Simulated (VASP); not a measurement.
Wanted: the native input for a VASP 6.6.1 run.

```yaml
Task: single point
Functional: revPBE
Potentials_or_basis: VASP PAW PBE potentials, release 64 (Mn_pv)
Cutoff: 520 eV
k_mesh: 17 × 17 × 17
Occupations: fermi-dirac, width 0.1 eV
Spin: no spin polarisation
Dipole_correction: no
Further_INCAR_settings: ALGO = Normal; EDIFF = 1e-07; NBANDS = 12
```

The structure of Mn lies in POSCAR:

```
Mn
1.0
    0.0000000000      1.7604696462      1.7604696462
    1.7604696462      0.0000000000      1.7604696462
    1.7604696462      1.7604696462      0.0000000000
Mn
1
Direct
    0.0000000000      0.0000000000      0.0000000000
```

The input as run:

INCAR

```
PREC = Accurate
ENCUT = 520
EDIFF = 1E-7
ISMEAR = -1
SIGMA = 0.1
LREAL = False
LASPH = True
NELM = 60
ALGO = Normal
ISIF = 2
LWAVE = False
LCHARG = False
GGA = RE
NBANDS = 12
```

KPOINTS

```
Automatic mesh
0
Gamma
  17 17 17
```

Potentials or basis: VASP PAW PBE potentials, release 64 (Mn_pv).

Command:

```bash
$ cat potpaw_PBE.64/Mn_pv/POTCAR > POTCAR
$ mpirun -np 1 vasp_std > vasp.out
```

Results of the run:

```yaml
Pressure: 0.1 GPa
```

Caveat: the PAW data sets were made with another functional, which shifts forces and pressure a little; the run has no spin polarisation.

Run time: 34 s on 1 thread of Intel(R) Xeon(R) Platinum 8175M CPU @ 2.50GHz (Skylake/Cascade Lake), with other jobs on the host, peak memory 0.14 GiB.
